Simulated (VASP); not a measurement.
# Ni (Fm-3m) in VASP: single point with LDA

Aim: the single point of Ni with LDA.

Program: VASP 6.6.1. These are calculated values, not measurements. Logs are shortened: lines on timing, memory, paths and dates and some standing lists are left out, and cuts for length are marked.

### 1 The cell of the first run

It takes space group Fm-3m (No. 225, cubic). Conventional cell: a = 3.424 Å, b = 3.424 Å, c = 3.424 Å, α = 90.00°, β = 90.00°, γ = 90.00°. Ni (site symmetry m-3m) has 12 Ni at 2.42 Å within 3.2 Å.

### 2 Single point, LDA, collinear spin, ferromagnetic start

File INCAR:

```
PREC = Accurate
ENCUT = 600
EDIFF = 1E-6
ISMEAR = 0
SIGMA = 0.1
LREAL = F
LASPH = T
NELM = 200
ALGO = Normal
ISIF = 2
LWAVE = F
LCHARG = T
ISPIN = 2
MAGMOM = 0.78
LORBIT = 11
LMAXMIX = 4
LELF = T
LVHAR = T
NBANDS = 15
GGA_COMPAT = F
```

File KPOINTS:

```
regular mesh
0
Gamma
  20 20 20
```

File POSCAR:

```
Ni
1.0
    0.0000000000      1.7121891519      1.7121891519
    1.7121891519      0.0000000000      1.7121891519
    1.7121891519      1.7121891519      0.0000000000
Ni
1
Direct
    0.0000000000      0.0000000000      0.0000000000
```

Potentials or basis: VASP PAW LDA potentials, release 64 (Ni).

On the command line:

```bash
$ cat potpaw_LDA.64/Ni/POTCAR > POTCAR
$ mpirun -np 1 vasp_std > vasp.out
```

OUTCAR:

```text
PREC = Accurate
   ENCUT = 600
   EDIFF = 1E-6
   ISMEAR = 0
   LREAL = F
   LASPH = T
   NELM = 200
   ISIF = 2
   ISPIN = 2
   LORBIT = 11

 ion  position               nearest neighbor table
   1  0.000  0.000  0.000-

  LATTYP: Found a face centered cubic cell.
 ALAT       =     3.4243783038

  Lattice vectors:

 A1 = (   0.0000000000,   1.7121891519,   1.7121891519)
 A2 = (   1.7121891519,   0.0000000000,   1.7121891519)
 A3 = (   1.7121891519,   1.7121891519,   0.0000000000)

Analysis of symmetry for initial positions (statically):
=====================================================================
 Subroutine PRICEL returns:
 Original cell was already a primitive cell.

 Routine SETGRP: Setting up the symmetry group for a
 face centered cubic supercell.

 Subroutine GETGRP returns: Found 48 space group operations
 (whereof 48 operations were pure point group operations)
 out of a pool of 48 trial point group operations.

The static configuration has the point symmetry O_h .

Analysis of symmetry for dynamics (positions and initial velocities):
=====================================================================
 Subroutine PRICEL returns:
 Original cell was already a primitive cell.

 Routine SETGRP: Setting up the symmetry group for a
 face centered cubic supercell.

 Subroutine GETGRP returns: Found 48 space group operations
 (whereof 48 operations were pure point group operations)
 out of a pool of 48 trial point group operations.

The dynamic configuration has the point symmetry O_h .

Analysis of structural, dynamic, and magnetic symmetry:
=====================================================================
 Subroutine PRICEL returns:
 Original cell was already a primitive cell.

 Routine SETGRP: Setting up the symmetry group for a
 face centered cubic supercell.

 Subroutine GETGRP returns: Found 48 space group operations
 (whereof 48 operations were pure point group operations)
 out of a pool of 48 trial point group operations.

The overall configuration has the point symmetry O_h .

 Subroutine INISYM returns: Found 48 space group operations
 (whereof 48 operations are pure point group operations),
 and found     1 'primitive' translations

----------------------------------------------------------------------------------------

                                     Primitive cell

  volume of cell :      10.0389

  direct lattice vectors                    reciprocal lattice vectors
     0.000000000  1.712189152  1.712189152    -0.292023810  0.292023810  0.292023810
     1.712189152  0.000000000  1.712189152     0.292023810 -0.292023810  0.292023810
     1.712189152  1.712189152  0.000000000     0.292023810  0.292023810 -0.292023810

  length of vectors
     2.421401120  2.421401120  2.421401120     0.505800076  0.505800076  0.505800076

  position of ions in fractional coordinates (direct lattice)
     0.000000000  0.000000000  0.000000000

  ion indices of the primitive-cell ions
   primitive index   ion index
                 1           1

----------------------------------------------------------------------------------------

 KPOINTS: regular mesh

Automatic generation of k-mesh.
 Grid dimensions read from file:
 generate k-points for:   20   20   20

 Generating k-lattice:

  Cartesian coordinates                     Fractional coordinates (reciprocal lattice)
    -0.014601191  0.014601191  0.014601191     0.050000000  0.000000000  0.000000000
     0.014601191 -0.014601191  0.014601191     0.000000000  0.050000000  0.000000000
     0.014601191  0.014601191 -0.014601191     0.000000000  0.000000000  0.050000000

  Length of vectors
     0.025290004  0.025290004  0.025290004

  Shift w.r.t. Gamma in fractional coordinates (k-lattice)
     0.000000000  0.000000000  0.000000000

 Subroutine IBZKPT returns following result:
 ===========================================

 Found    256 irreducible k-points:

 Following reciprocal coordinates:
            Coordinates               Weight
  0.000000  0.000000  0.000000      1.000000
  0.050000  0.000000  0.000000      8.000000
  0.100000  0.000000  0.000000      8.000000
  0.150000  0.000000  0.000000      8.000000
  0.200000  0.000000  0.000000      8.000000
  0.250000  0.000000  0.000000      8.000000
[... 16 lines left out ...]
 -0.400000  0.050000  0.000000     24.000000
 -0.350000  0.050000  0.000000     24.000000
 [... further k-points ...]
   k-points           NKPTS =    256   k-points in BZ     NKDIM =    256   number of bands    NBANDS=     15
   number of dos      NEDOS =    301   number of ions     NIONS =      1
   total plane-waves  NPLWV =   8000
   dimension x,y,z NGX =    20 NGY =   20 NGZ =   20
   dimension x,y,z NGXF=    40 NGYF=   40 NGZF=   40
   ions per type =               1
   NGX,Y,Z   is equivalent  to a cutoff of  13.73, 13.73, 13.73 a.u.
   NGXF,Y,Z  is equivalent  to a cutoff of  27.46, 27.46, 27.46 a.u.
 SYSTEM =  unknown system
   PREC   = accura    normal or accurate (medium, high low for compatibility)
   ISTART =      0    job   : 0-new  1-cont  2-samecut
   ICHARG =      2    charge: 1-file 2-atom 10-const
   ISPIN  =      2    spin polarized calculation?
   LNONCOLLINEAR =      F non collinear calculations
   LSORBIT =      F    spin-orbit coupling
   LASPH  =      T    aspherical Exc in radial PAW
   ENCUT  =  600.0 eV  44.10 Ry    6.64 a.u.   4.84  4.84  4.84*2*pi/ulx,y,z
   NELM   =    200;   NELMIN=  2; NELMDL= -5     # of ELM steps
   EDIFF  = 0.1E-05   stopping-criterion for ELM
   LREAL  =      F    real-space projection
   EDIFFG = 0.1E-04   stopping-criterion for IOM
   NSW    =      0    number of steps for IOM
   IBRION =     -1    ionic relax: 0-MD 1-quasi-New 2-CG
   NFREE  =      0    steps in history (QN), initial steepest desc. (CG)
   ISIF   =      2    stress and relaxation
   ISYM   =      2    0-nonsym 1-usesym 2-fastsym
   POTIM  = 0.5000    time-step for ionic-motion
   TEBEG  =    0.0;   TEEND  =   0.0 temperature during run
   PSTRESS=    0.0 pullay stress
   NELECT =      10.0000    total number of electrons
   NUPDOWN=      -1.0000    fix difference up-down
   EMIN   =  10.00;   EMAX   =-10.00  energy-range for DOS
   EFERMI =   0.00;   METHOD = LEGACY
   ISMEAR =     0;   SIGMA  =   0.10  broadening in eV -4-tet -1-fermi 0-gaus
   EFERMI_NEDOS =   21; number of points for ismear=-14 and -15
   IALGO  =     38    algorithm
   IMIX   =      4    mixing-type and parameters
     AMIX     =   0.40;   BMIX     =  1.00
     AMIX_MAG =   1.60;   BMIX_MAG =  1.00
  volume/ion in A,a.u.               =      10.04        67.75
  Fermi-wavevector in a.u.,A,eV,Ry     =   1.634982  3.089669 36.370653  2.673168
  Thomas-Fermi vector in A             =   2.726531
   LORBIT       =     11    0 simple, 1 ext, 2 COOP (PROOUT), +10 PAW based schemes
   GGA     = CA    functional components
   LHFCALC =     F    Hartree Fock is set to
   AEXX    =    0.0000 exact exchange contribution
   IVDW    =     0    specifies the selected vdW correction
   LEPSILON=     F    determine dielectric tensor
   LRPA    =     F    only Hartree local field effects (RPA)
 spin polarized calculation
 Gauss-broadening in eV      SIGMA  =   0.10
  energy-cutoff  :      600.00
  volume of cell :       10.04
 maximum number of plane-waves:       344
   NGX =  9   NGY =  9   NGZ =  9

 number of electron      10.0000000 magnetization       0.7800000

 number of electron       9.9999993 magnetization       0.5997324

 Free energy of the ion-electron system (eV)
  ---------------------------------------------------
  ext. energy  EPLUGINS =         0.00000000
  ---------------------------------------------------
  free energy    TOTEN  =        -6.58293353 eV

  energy without entropy =       -6.57428745  energy(sigma->0) =       -6.57861049

 E-fermi :  10.2211     XC(G=0): -14.0962

 val. band max:       10.2185622755   @ k =   0.4500   0.1500   0.0500
 cond. band min:      10.2240359859   @ k =   0.5000   0.3500   0.1000
 fundamental gap:      0.0054737104
 Fermi energy:        10.2210682199

 spin component 1

 k-point     1 :       0.0000    0.0000    0.0000
  band No.  band energies     occupation
      1       0.6663      1.00000
      2       7.6542      1.00000
      3       7.6542      1.00000
      4       7.6542      1.00000
      5       8.9478      1.00000
      6       8.9478      1.00000
      7      34.6749      0.00000
      8      39.0736      0.00000
      9      39.0736      0.00000
     10      39.0736      0.00000
     11      42.3344      0.00000
     12      42.3344      0.00000
     13      42.3344      0.00000
     14      45.3029      0.00000
     15      52.2409      0.00000

 k-point     2 :       0.0500    0.0000    0.0000
  band No.  band energies     occupation
      1       0.7704      1.00000
      2       7.6246      1.00000
      3       7.6793      1.00000
      4       7.6793      1.00000
      5       8.9366      1.00000
      6       8.9366      1.00000
      7      34.4282      0.00000
      8      37.6711      0.00000
      9      38.8526      0.00000
     10      38.8526      0.00000
     11      42.6647      0.00000
     12      42.6647      0.00000
     13      43.1679      0.00000
     14      46.1456      0.00000
     15      51.1485      0.00000
[... 365 lines left out ...]
      3       7.7226      1.00000
      4       8.5556      1.00000
      5       9.5453      1.00000
      6      10.0612      0.98811
      7      18.1606      0.00000
      8      32.6982      0.00000
      9      35.1517      0.00000
     10      36.6646      0.00000
     11      39.4981      0.00000
     12      40.9345      0.00000
     13      46.3250      0.00000
     14      55.0161      0.00000
     15      55.1977      0.00000

 k-point    24 :      -0.3500    0.0500    0.0000
  band No.  band energies     occupation
      1       4.6395      1.00000
      2       7.7236      1.00000
      3       7.7849      1.00000
      4       7.9008      1.00000
      5       9.3555      1.00000
      6       9.7432      1.00000
      7      20.0723      0.00000
      8      32.8314      0.00000
      9      35.4012      0.00000
     10      37.5555      0.00000
     11      39.5036      0.00000
     12      41.4129      0.00000
     13      46.0069      0.00000
     14      52.9179      0.00000
     15      54.0039      0.00000

 [... further k-points ...]

 spin component 2

 k-point     1 :       0.0000    0.0000    0.0000
  band No.  band energies     occupation
      1       0.7142      1.00000
      2       8.2667      1.00000
      3       8.2667      1.00000
      4       8.2667      1.00000
      5       9.5140      1.00000
      6       9.5140      1.00000
      7      34.6655      0.00000
      8      39.1229      0.00000
      9      39.1229      0.00000
     10      39.1229      0.00000
     11      42.5076      0.00000
     12      42.5076      0.00000
     13      42.5076      0.00000
     14      45.2864      0.00000
     15      52.4341      0.00000

 k-point     2 :       0.0500    0.0000    0.0000
  band No.  band energies     occupation
      1       0.8184      1.00000
      2       8.2345      1.00000
      3       8.2926      1.00000
      4       8.2926      1.00000
      5       9.5022      1.00000
      6       9.5022      1.00000
      7      34.4388      0.00000
      8      37.7354      0.00000
      9      38.9183      0.00000
     10      38.9183      0.00000
     11      42.8194      0.00000
     12      42.8194      0.00000
     13      43.2822      0.00000
     14      46.1558      0.00000
     15      51.3317      0.00000
[... 365 lines left out ...]
      3       8.2773      1.00000
      4       8.8214      1.00000
      5      10.1893      0.67314
      6      10.6127      0.00000
      7      18.4735      0.00000
      8      32.7319      0.00000
      9      35.2474      0.00000
     10      36.7916      0.00000
     11      39.6313      0.00000
     12      41.0488      0.00000
     13      46.4993      0.00000
     14      55.3235      0.00000
     15      55.9609      0.00000

 k-point    24 :      -0.3500    0.0500    0.0000
  band No.  band energies     occupation
      1       4.8756      1.00000
      2       8.2217      1.00000
      3       8.2925      1.00000
      4       8.3456      1.00000
      5       9.9882      0.99951
      6      10.3513      0.03272
      7      20.3367      0.00000
      8      32.8837      0.00000
      9      35.4851      0.00000
     10      37.6910      0.00000
     11      39.6294      0.00000
     12      41.5202      0.00000
     13      46.1446      0.00000
     14      53.0459      0.00000
     15      54.5898      0.00000

 [... further k-points ...]

------------------------ aborting loop because EDIFF is reached ----------------------------------------

  FORCE on cell =-STRESS in cart. coord.  units (eV):
  Direction    XX          YY          ZZ          XY          YZ          ZX
  --------------------------------------------------------------------------------------
  -------------------------------------------------------------------------------------
  Total       -0.0214701     -0.0214701     -0.0214701     -0.0000000      0.0000000     -0.0000000
  in kB       -3.4265627     -3.4265627     -3.4265627     -0.0000000      0.0000000     -0.0000000
  external PRESSURE =      -3.4265627 kB  Pullay stress =       0.0000000 kB

 VOLUME and BASIS-vectors are now :
 -----------------------------------------------------------------------------
  energy-cutoff  :      600.00
  volume of cell :       10.04
      direct lattice vectors                 reciprocal lattice vectors
     0.000000000  1.712189152  1.712189152    -0.292023810  0.292023810  0.292023810
     1.712189152  0.000000000  1.712189152     0.292023810 -0.292023810  0.292023810
     1.712189152  1.712189152  0.000000000     0.292023810  0.292023810 -0.292023810

 POSITION                                       TOTAL-FORCE (eV/Angst)
 -----------------------------------------------------------------------------------
      0.00000      0.00000      0.00000         0.000000      0.000000      0.000000
 -----------------------------------------------------------------------------------
    total drift:                                0.000000      0.000000      0.000000

  FREE ENERGIE OF THE ION-ELECTRON SYSTEM (eV)
  ---------------------------------------------------
  free  energy   TOTEN  =        -6.5829335262 eV

  energy  without entropy=       -6.5742874507  energy(sigma->0) =       -6.57861049

 total charge

# of ion       s       p       d       tot
------------------------------------------
    1        0.535   0.572   8.366   9.474

 magnetization (x)

# of ion       s       p       d       tot
------------------------------------------
    1       -0.005  -0.019   0.623   0.600
```

Run time: 99 s. Hardware: 1 thread of Intel Xeon 8481C, shared host; peak memory 0.18 GiB.

What came out:

```yaml
Free_energy: -6.5829 eV
Pressure: -0.3 GPa
Net_moment: 0.60 μB per cell
Site_moments: Ni +0.60 μB
Valence_electrons_inside_the_program's_atomic_spheres: Ni 9.47
```
